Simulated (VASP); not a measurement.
BN, 2 atoms in the cell. Symmetry: Fm-3m, No. 225, cubic system. The conventional cell has a = 3.492 Å, b = 3.492 Å, c = 3.492 Å, α = 90.00°, β = 90.00°, γ = 90.00°. B (site symmetry m-3m) has 6 N at 1.75 Å within 2.3 Å. N (site symmetry m-3m) has 6 B at 1.75 Å within 2.3 Å. 

| Property | Result |
| --- | --- |
| Program | VASP 6.6.1 |
| Task | single point |
| Functional | PBE |
| Potentials or basis | VASP PAW PBE potentials, release 64 (B, N) |
| Cutoff | 600 eV |
| k mesh | 10 × 10 × 10 |
| Occupations | gaussian, width 0.01 eV |
| Spin | no spin polarisation |
| Dipole correction | no |
| Further INCAR settings | ALGO = Normal; EDIFF = 1e-06; NBANDS = 11 |

Potentials or basis: VASP PAW PBE potentials, release 64 (B, N).

Launch:

```console
$ cat potpaw_PBE.64/B/POTCAR potpaw_PBE.64/N/POTCAR > POTCAR
$ mpirun -np 1 vasp_std > vasp.out
```

Hardware: 1 thread of Intel(R) Xeon(R) 6975P-C (Granite Rapids), on a shared host.

**Question.** How long does it take, and how much memory?

**Answer.** Run time: 3.4 s on 1 thread of Intel(R) Xeon(R) 6975P-C (Granite Rapids), on a shared host, peak memory 0.12 GiB. Counts: scf iterations 11, k points 47.
